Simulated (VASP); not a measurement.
# TiH3Br in VASP: further runs

The runs below take TiH3Br through single point, with PBE.

All numbers are computed with VASP 6.6.1; they aren't measurements. Logs are shortened: lines on timing, memory, paths and dates and some standing lists are left out, and cuts for length are marked.

### 1 The cell of the first run

Symmetry: P6_3/mmc, No. 194, hexagonal system. The conventional cell has a = 5.250 Å, b = 5.250 Å, c = 5.504 Å, α = 90.00°, β = 90.00°, γ = 120.00°. Ti (site symmetry -3m) has 6 H at 1.83 Å within 2.4 Å. H (site symmetry mm2) has 2 Ti at 1.83 Å and 2 H at 2.10 Å within 2.4 Å. Within 3.5 Å of Br (site symmetry -6m2) lie 12 H at 2.64 to 3.30 Å and 6 Ti at 3.33 Å.

The cell was generated, and may not be a known phase.

### 2 Single point, PBE

INCAR

```
SYSTEM = TiH3Br
PREC     = Accurate       ! precision mode
ENCUT    = 520            ! plane-wave cutoff, eV
EDIFF    = 1E-6           ! SCF threshold, eV
ISMEAR   = 0              ! smearing method
SIGMA    = 0.1            ! smearing width, eV
LREAL    = .FALSE.        ! projectors in reciprocal space
LASPH    = .TRUE.         ! aspherical terms in the spheres
NELM     = 60             ! most SCF steps
ALGO     = Normal         ! electronic algorithm
ISIF     = 2              ! what is computed and relaxed
LWAVE    = .FALSE.        ! write WAVECAR
LCHARG   = .FALSE.        ! write CHGCAR
GGA      = PE             ! functional
NBANDS   = 33             ! bands
```

KPOINTS

```
Automatic mesh
0
G
  12 12 8
  0 0 0
```

POSCAR

```
TiH3Br
1.0
    5.2504322254      0.0000000000      0.0000000000
   -2.6252161127      4.5470076881      0.0000000000
    0.0000000000      0.0000000000      5.5036847993
Ti H Br
2 6 2
Direct
    0.0000000000      0.0000000000      0.5000000000
    0.0000000000      0.0000000000      0.0000000000
    0.8668366814      0.7336733628      0.7500000000
    0.2663266372      0.1331633186      0.7500000000
    0.1331633186      0.8668366814      0.2500000000
    0.8668366814      0.1331633186      0.7500000000
    0.7336733628      0.8668366814      0.2500000000
    0.1331633186      0.2663266372      0.2500000000
    0.6666666667      0.3333333333      0.2500000000
    0.3333333333      0.6666666667      0.7500000000
```

Potentials or basis: VASP PAW PBE potentials, release 64 (Ti_sv, H, Br).

Run with:

```
$ cat potpaw_PBE.64/Ti_sv/POTCAR potpaw_PBE.64/H/POTCAR potpaw_PBE.64/Br/POTCAR > POTCAR
$ mpirun -np 1 vasp_std > vasp.out
```

OUTCAR:

```text
SYSTEM = TiH3Br
   PREC = Accurate
   ENCUT = 520
   EDIFF = 1E-6
   ISMEAR = 0
   LREAL = .FALSE.
   LASPH = .TRUE.
   NELM = 60
   ISIF = 2
   GGA = PE

 ion  position               nearest neighbor table
   1  0.000  0.000  0.500-   5 1.83   6 1.83   4 1.83   7 1.83   3 1.83   8 1.83   2 2.75   2 2.75

   2  0.000  0.000  0.000-   5 1.83   6 1.83   4 1.83   7 1.83   3 1.83   8 1.83   1 2.75   1 2.75

   3  0.867  0.734  0.750-   1 1.83   2 1.83
   4  0.266  0.133  0.750-   1 1.83   2 1.83
   5  0.133  0.867  0.250-   1 1.83   2 1.83
   6  0.867  0.133  0.750-   1 1.83   2 1.83
   7  0.734  0.867  0.250-   1 1.83   2 1.83
   8  0.133  0.266  0.250-   1 1.83   2 1.83
   9  0.667  0.333  0.250-
  10  0.333  0.667  0.750-

  LATTYP: Found a hexagonal cell.
 ALAT       =     5.2504322254
 C/A-ratio  =     1.0482346144

  Lattice vectors:

 A1 = (   5.2504322254,   0.0000000000,   0.0000000000)
 A2 = (  -2.6252161127,   4.5470076881,   0.0000000000)
 A3 = (   0.0000000000,   0.0000000000,   5.5036847993)

Analysis of symmetry for initial positions (statically):
=====================================================================
 Subroutine PRICEL returns:
 Original cell was already a primitive cell.

 Routine SETGRP: Setting up the symmetry group for a
 hexagonal supercell.

 Subroutine GETGRP returns: Found 24 space group operations
 (whereof 12 operations were pure point group operations)
 out of a pool of 24 trial point group operations.

The static configuration has the point symmetry D_3d.
 The point group associated with its full space group is D_6h.

Analysis of symmetry for dynamics (positions and initial velocities):
=====================================================================
 Subroutine PRICEL returns:
 Original cell was already a primitive cell.

 Routine SETGRP: Setting up the symmetry group for a
 hexagonal supercell.

 Subroutine GETGRP returns: Found 24 space group operations
 (whereof 12 operations were pure point group operations)
 out of a pool of 24 trial point group operations.

The dynamic configuration has the point symmetry D_3d.
 The point group associated with its full space group is D_6h.

 Subroutine INISYM returns: Found 24 space group operations
 (whereof 12 operations are pure point group operations),
 and found     1 'primitive' translations

----------------------------------------------------------------------------------------

                                     Primitive cell

  volume of cell :     131.3936

  direct lattice vectors                    reciprocal lattice vectors
     5.250432225  0.000000000  0.000000000     0.190460510  0.109962427  0.000000000
    -2.625216113  4.547007688  0.000000000     0.000000000  0.219924854  0.000000000
     0.000000000  0.000000000  5.503684799     0.000000000  0.000000000  0.181696452

  length of vectors
     5.250432225  5.250432225  5.503684799     0.219924854  0.219924854  0.181696452

  position of ions in fractional coordinates (direct lattice)
     0.000000000  0.000000000  0.500000000
     0.000000000  0.000000000  0.000000000
     0.866836681  0.733673363  0.750000000
     0.266326637  0.133163319  0.750000000
     0.133163319  0.866836681  0.250000000
     0.866836681  0.133163319  0.750000000
     0.733673363  0.866836681  0.250000000
     0.133163319  0.266326637  0.250000000
     0.666666667  0.333333333  0.250000000
     0.333333333  0.666666667  0.750000000

  ion indices of the primitive-cell ions
   primitive index   ion index
                 1           1
                 2           2
                 3           3
                 4           4
                 5           5
                 6           6
                 7           7
                 8           8
                 9           9
                10          10

----------------------------------------------------------------------------------------

 KPOINTS: Automatic mesh

Automatic generation of k-mesh.
 Grid dimensions read from file:
 generate k-points for:   12   12    8

 Generating k-lattice:

  Cartesian coordinates                     Fractional coordinates (reciprocal lattice)
     0.015871709  0.009163536  0.000000000     0.083333333  0.000000000  0.000000000
     0.000000000  0.018327071  0.000000000     0.000000000  0.083333333  0.000000000
     0.000000000  0.000000000  0.022712056     0.000000000  0.000000000  0.125000000

  Length of vectors
     0.018327071  0.018327071  0.022712056

  Shift w.r.t. Gamma in fractional coordinates (k-lattice)
     0.000000000  0.000000000  0.000000000

 Subroutine IBZKPT returns following result:
 ===========================================

 Found     95 irreducible k-points:

 Following reciprocal coordinates:
            Coordinates               Weight
  0.000000  0.000000  0.000000      1.000000
  0.083333  0.000000  0.000000      6.000000
  0.166667  0.000000  0.000000      6.000000
  0.250000  0.000000  0.000000      6.000000
  0.333333  0.000000  0.000000      6.000000
  0.416667  0.000000  0.000000      6.000000
[... 16 lines left out ...]
  0.250000  0.000000  0.125000     12.000000
  0.333333  0.000000  0.125000     12.000000
 [... further k-points ...]
   k-points           NKPTS =     95   k-points in BZ     NKDIM =     95   number of bands    NBANDS=     33
   number of dos      NEDOS =    301   number of ions     NIONS =     10
   total plane-waves  NPLWV =  67200
   dimension x,y,z NGX =    40 NGY =   40 NGZ =   42
   dimension x,y,z NGXF=    80 NGYF=   80 NGZF=   84
   ions per type =               2   6   2
   NGX,Y,Z   is equivalent  to a cutoff of  12.67, 12.67, 12.69 a.u.
   NGXF,Y,Z  is equivalent  to a cutoff of  25.33, 25.33, 25.37 a.u.
 SYSTEM =  TiH3Br
   PREC   = accura    normal or accurate (medium, high low for compatibility)
   ISTART =      0    job   : 0-new  1-cont  2-samecut
   ICHARG =      2    charge: 1-file 2-atom 10-const
   ISPIN  =      1    spin polarized calculation?
   LNONCOLLINEAR =      F non collinear calculations
   LSORBIT =      F    spin-orbit coupling
   LASPH  =      T    aspherical Exc in radial PAW
   ENCUT  =  520.0 eV  38.22 Ry    6.18 a.u.   9.76  9.76 10.23*2*pi/ulx,y,z
   NELM   =     60;   NELMIN=  2; NELMDL= -5     # of ELM steps
   EDIFF  = 0.1E-05   stopping-criterion for ELM
   LREAL  =      F    real-space projection
   EDIFFG = 0.1E-04   stopping-criterion for IOM
   NSW    =      0    number of steps for IOM
   IBRION =     -1    ionic relax: 0-MD 1-quasi-New 2-CG
   NFREE  =      0    steps in history (QN), initial steepest desc. (CG)
   ISIF   =      2    stress and relaxation
   ISYM   =      2    0-nonsym 1-usesym 2-fastsym
   POTIM  = 0.5000    time-step for ionic-motion
   TEBEG  =    0.0;   TEEND  =   0.0 temperature during run
   PSTRESS=    0.0 pullay stress
   NELECT =      44.0000    total number of electrons
   NUPDOWN=      -1.0000    fix difference up-down
   EMIN   =  10.00;   EMAX   =-10.00  energy-range for DOS
   EFERMI =   0.00;   METHOD = LEGACY
   ISMEAR =     0;   SIGMA  =   0.10  broadening in eV -4-tet -1-fermi 0-gaus
   EFERMI_NEDOS =   21; number of points for ismear=-14 and -15
   IALGO  =     38    algorithm
   IMIX   =      4    mixing-type and parameters
     AMIX     =   0.40;   BMIX     =  1.00
     AMIX_MAG =   1.60;   BMIX_MAG =  1.00
  volume/ion in A,a.u.               =      13.14        88.67
  Fermi-wavevector in a.u.,A,eV,Ry     =   1.136844  2.148324 17.584371  1.292415
  Thomas-Fermi vector in A             =   2.273549
   LORBIT       =      0    0 simple, 1 ext, 2 COOP (PROOUT), +10 PAW based schemes
   GGA     = PE    functional components
   LHFCALC =     F    Hartree Fock is set to
   AEXX    =    0.0000 exact exchange contribution
   IVDW    =     0    specifies the selected vdW correction
   LEPSILON=     F    determine dielectric tensor
   LRPA    =     F    only Hartree local field effects (RPA)
 non-spin polarized calculation
 Gauss-broadening in eV      SIGMA  =   0.10
  energy-cutoff  :      520.00
  volume of cell :      131.39
 maximum number of plane-waves:      3572
 NGX is ok and might be reduce to    40

 number of electron      44.0000000 magnetization

 Free energy of the ion-electron system (eV)
  ---------------------------------------------------
  ext. energy  EPLUGINS =         0.00000000
  ---------------------------------------------------
  free energy    TOTEN  =       -39.00741359 eV

  energy without entropy =      -39.00291632  energy(sigma->0) =      -39.00516495

 E-fermi :   2.4996     XC(G=0):  -9.0161

 val. band max:        2.4958071867   @ k =   0.1667   0.0000   0.1250
 cond. band min:       2.5219416518   @ k =   0.5000   0.0000   0.0000
 fundamental gap:      0.0261344651
 Fermi energy:         2.4996207836

 k-point     1 :       0.0000    0.0000    0.0000
  band No.  band energies     occupation
      1     -55.3873      2.00000
      2     -55.3102      2.00000
      3     -31.7082      2.00000
      4     -31.7082      2.00000
      5     -31.6894      2.00000
      6     -31.6286      2.00000
[... 25 lines left out ...]
     32       8.2103      0.00000
     33       9.2200      0.00000

 k-point     2 :       0.0833    0.0000    0.0000
  band No.  band energies     occupation
      1     -55.3873      2.00000
      2     -55.3102      2.00000
      3     -31.7082      2.00000
      4     -31.7082      2.00000
      5     -31.6893      2.00000
      6     -31.6286      2.00000
[... 25 lines left out ...]
     32       8.2214      0.00000
     33       9.2484      0.00000
[... 754 lines left out ...]
     32       7.7920      0.00000
     33       8.7154      0.00000

 k-point    24 :       0.3333    0.0000    0.1250
  band No.  band energies     occupation
      1     -55.3844      2.00000
      2     -55.3131      2.00000
      3     -31.7056      2.00000
      4     -31.7053      2.00000
      5     -31.6668      2.00000
      6     -31.6318      2.00000
[... 25 lines left out ...]
     32       7.7866      0.00000
     33       8.4617      0.00000

 [... further k-points ...]

------------------------ aborting loop because EDIFF is reached ----------------------------------------

  FORCE on cell =-STRESS in cart. coord.  units (eV):
  Direction    XX          YY          ZZ          XY          YZ          ZX
  --------------------------------------------------------------------------------------
  -------------------------------------------------------------------------------------
  Total       -0.0433629     -0.0433629      0.0039994      0.0000000      0.0000000      0.0000000
  in kB       -0.5287549     -0.5287549      0.0487672      0.0000000      0.0000000      0.0000000
  external PRESSURE =      -0.3362475 kB  Pullay stress =       0.0000000 kB

 VOLUME and BASIS-vectors are now :
 -----------------------------------------------------------------------------
  energy-cutoff  :      520.00
  volume of cell :      131.39
      direct lattice vectors                 reciprocal lattice vectors
     5.250432225  0.000000000  0.000000000     0.190460510  0.109962427  0.000000000
    -2.625216113  4.547007688  0.000000000     0.000000000  0.219924854  0.000000000
     0.000000000  0.000000000  5.503684799     0.000000000  0.000000000  0.181696452

 POSITION                                       TOTAL-FORCE (eV/Angst)
 -----------------------------------------------------------------------------------
      0.00000      0.00000      2.75184        -0.000000     -0.000000     -0.000000
      0.00000      0.00000      0.00000        -0.000000     -0.000000     -0.000000
      2.62522      3.33602      4.12776        -0.000000     -0.010426     -0.000000
      1.04875      0.60549      4.12776         0.009029      0.005213      0.000000
     -1.57647      3.94151      1.37592         0.009029     -0.005213     -0.000000
      4.20168      0.60549      4.12776        -0.009029      0.005213      0.000000
      1.57647      3.94151      1.37592        -0.009029     -0.005213     -0.000000
     -0.00000      1.21099      1.37592         0.000000      0.010426      0.000000
      2.62522      1.51567      1.37592        -0.000000     -0.000000     -0.000000
     -0.00000      3.03134      4.12776        -0.000000     -0.000000      0.000000
 -----------------------------------------------------------------------------------
    total drift:                                0.000000     -0.000000      0.000000

  FREE ENERGIE OF THE ION-ELECTRON SYSTEM (eV)
  ---------------------------------------------------
  free  energy   TOTEN  =       -39.0074135868 eV

  energy  without entropy=      -39.0029163168  energy(sigma->0) =      -39.00516495
```

Run time: 9.6 min. Hardware: 1 thread of Intel Xeon 6975P-C (Granite Rapids), shared host; peak memory 0.49 GiB.

Results:

```
Free energy            : -39.0074 eV
Pressure               : 0.0 GPa
Largest force          : 0.010 eV/Å
Band gap on the k mesh : zero (bands 22 and 23 overlap by 0.63 eV)
```

Forces in eV/Å, atoms in the order of the input:
```
Ti   0.000  0.000  0.000
Ti   0.000  0.000  0.000
H    0.000 -0.010  0.000
H    0.009  0.005  0.000
H    0.009 -0.005  0.000
H   -0.009  0.005  0.000
H   -0.009 -0.005  0.000
H    0.000  0.010  0.000
Br   0.000  0.000  0.000
Br   0.000  0.000  0.000
```

### 3 Single point, PBE, collinear spin

This run uses another cell than the first one, of 13.07 Å³/atom.

INCAR

```
SYSTEM = TiH3Br
PREC = Accurate
ENCUT = 520
EDIFF = 1E-6
ISMEAR = 0
SIGMA = 0.1
LREAL = .FALSE.
LASPH = .TRUE.
NELM = 150
ALGO = Normal
ISIF = 2
LWAVE = .FALSE.
LCHARG = .FALSE.
ISPIN = 2
MAGMOM = -1 1 0 0 0 0 0 0 0 0
LORBIT = 11
LMAXMIX = 4
GGA = PE
NBANDS = 37
```

KPOINTS

```
regular mesh
0
G
  6 6 4
  0 0 0
```

POSCAR

```
TiH3Br
1.0
    5.2421491061      0.0000000000      0.0000000000
   -2.6210745530      4.5398342963      0.0000000000
    0.0000000000      0.0000000000      5.4936455239
Ti H Br
2 6 2
Direct
    0.0000000000      0.0000000000      0.5000000000
    0.0000000000      0.0000000000      0.0000000000
    0.8660830466      0.7321660933      0.7500086211
    0.2678339067      0.1339169534      0.7500086211
    0.1339169534      0.8660830466      0.2499913789
    0.8660830466      0.1339169534      0.7500086211
    0.7321660933      0.8660830466      0.2499913789
    0.1339169534      0.2678339067      0.2499913789
    0.6666666667      0.3333333333      0.2500197024
    0.3333333333      0.6666666667      0.7499802976
```

Potentials or basis: VASP PAW PBE potentials, release 64 (Ti_sv, H, Br).

Run with:

```
$ cat potpaw_PBE.64/Ti_sv/POTCAR potpaw_PBE.64/H/POTCAR potpaw_PBE.64/Br/POTCAR > POTCAR
$ mpirun -np 1 vasp_std > vasp.out
```

It took 6.7 min on 1 thread of Intel Xeon 6975P-C (Granite Rapids), shared host; peak memory 0.39 GiB.

It converged, with:

- Free energy: -38.9978 eV
- Pressure: 0.0 GPa
- Largest force: 0.007 eV/Å
- Band gap on the k mesh: zero (filled and empty bands overlap)
- Net moment: 0.00 μB per cell
- Valence electrons inside the program's atomic spheres: Ti 10.15; H 0.56; Br 4.77

Forces on the atoms (eV/Å):
```
Ti   0.000  0.000  0.000
Ti   0.000  0.000  0.000
H    0.000 -0.007  0.000
H    0.006  0.003  0.000
H    0.006 -0.003  0.000
H   -0.006  0.003  0.000
H   -0.006 -0.003  0.000
H    0.000  0.007  0.000
Br   0.000  0.000  0.000
Br   0.000  0.000  0.000
```

Stress tensor (GPa, compression positive):
```
-0.07  0.00  0.00
 0.00 -0.07  0.00
 0.00  0.00  0.08
```

Levels at points of the mesh, in eV from the Fermi level:
Spin up:
```csv
k point,band 20,band 21,band 22,band 23,band 24,band 25
"(0.00, 0.00, 0.00)",-2.08,-1.20,-1.20,-0.51,0.41,0.41
"(0.50, 0.00, 0.00)",-2.23,-0.11,-0.07,0.08,0.56,0.60
"(0.00, 0.00, 0.50)",-3.03,-2.76,-2.76,0.91,0.91,0.91
"(0.50, 0.00, 0.50)",-1.88,-1.37,-1.37,0.48,0.48,0.66
```
Spin down:
```tsv
k point	band 20	band 21	band 22	band 23	band 24	band 25
(0.00, 0.00, 0.00)	-2.08	-1.20	-1.20	-0.51	0.41	0.41
(0.50, 0.00, 0.00)	-2.23	-0.11	-0.07	0.08	0.56	0.60
(0.00, 0.00, 0.50)	-3.03	-2.76	-2.76	0.91	0.91	0.91
(0.50, 0.00, 0.50)	-1.88	-1.37	-1.37	0.48	0.48	0.66
```

[end of part 1 of 2]

The gap in the log of VASP goes by the Fermi energy; the results here count the filled bands.